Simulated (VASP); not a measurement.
## HfZr2Se6: single point with PBE

The system is HfZr2Se6.

```
Zr Hf Se
1.0
     3.78972    0.00000    0.00000
    -1.89486    3.28199    0.00000
     0.00000    0.00000   20.81599
Zr Hf Se
2 1 6
Direct
  0.00000 0.00000 0.83443
  0.00000 0.00000 0.16557
  0.00000 0.00000 0.50000
  0.33333 0.66667 0.91067
  0.33333 0.66667 0.24180
  0.33333 0.66667 0.57535
  0.66667 0.33333 0.08933
  0.66667 0.33333 0.42465
  0.66667 0.33333 0.75820
```

```
Program                : VASP 6.6.1
Task                   : single point
Functional             : PBE
Potentials or basis    : VASP PAW PBE potentials, release 64 (Zr_sv, Hf_pv, Se)
Cutoff                 : 520 eV
k mesh                 : 12 × 12 × 2
Occupations            : gaussian, width 0.02 eV
Spin                   : no spin polarisation
Dipole correction      : no
Further INCAR settings : ALGO = Normal; EDIFF = 1e-07; NBANDS = 45
```

```yaml
Pressure: 0.0 GPa
Largest_force: 0.043 eV/Å
Band_gap_on_the_k_mesh: 0.42 eV (least direct gap 1.11 eV)
```

Forces on the atoms (eV/Å):
```
Zr   0.000  0.000  0.000
Zr   0.000  0.000  0.000
Hf   0.000  0.000  0.000
Se   0.000  0.000  0.018
Se   0.000  0.000  0.018
Se   0.000  0.000 -0.043
Se   0.000  0.000 -0.018
Se   0.000  0.000  0.043
Se   0.000  0.000 -0.018
```

Levels at points of the mesh, in eV from the valence-band top:
```csv
k point,band 31,band 32,band 33,band 34,band 35,band 36,band 37,band 38,band 39,band 40
"(0.00, 0.00, 0.00)",-0.05,-0.03,-0.03,0.00,0.00,1.11,1.11,1.11,1.11,1.46
"(0.50, 0.00, 0.00)",-1.46,-1.39,-1.21,-1.08,-1.04,0.43,0.49,0.66,2.59,2.59
"(0.00, 0.00, 0.50)",-0.06,-0.02,-0.02,0.00,0.00,1.11,1.11,1.11,1.11,1.46
"(0.50, 0.00, 0.50)",-1.65,-1.30,-1.21,-1.09,-1.03,0.42,0.50,0.66,2.59,2.59
```

Wall time 9.2 min on 1 thread of Oxide Virtual Turin-like Processor (shared host), peak memory 0.57 GiB.

Caveat: semilocal functionals underestimate gaps, and a narrow one can read as zero; spin-orbit coupling is left out, which moves the levels of the heavy elements; this functional lacks dispersion, which binds layers or chains, so the pressure and a relaxed spacing across them are unreliable. A k mesh can miss the band edges.
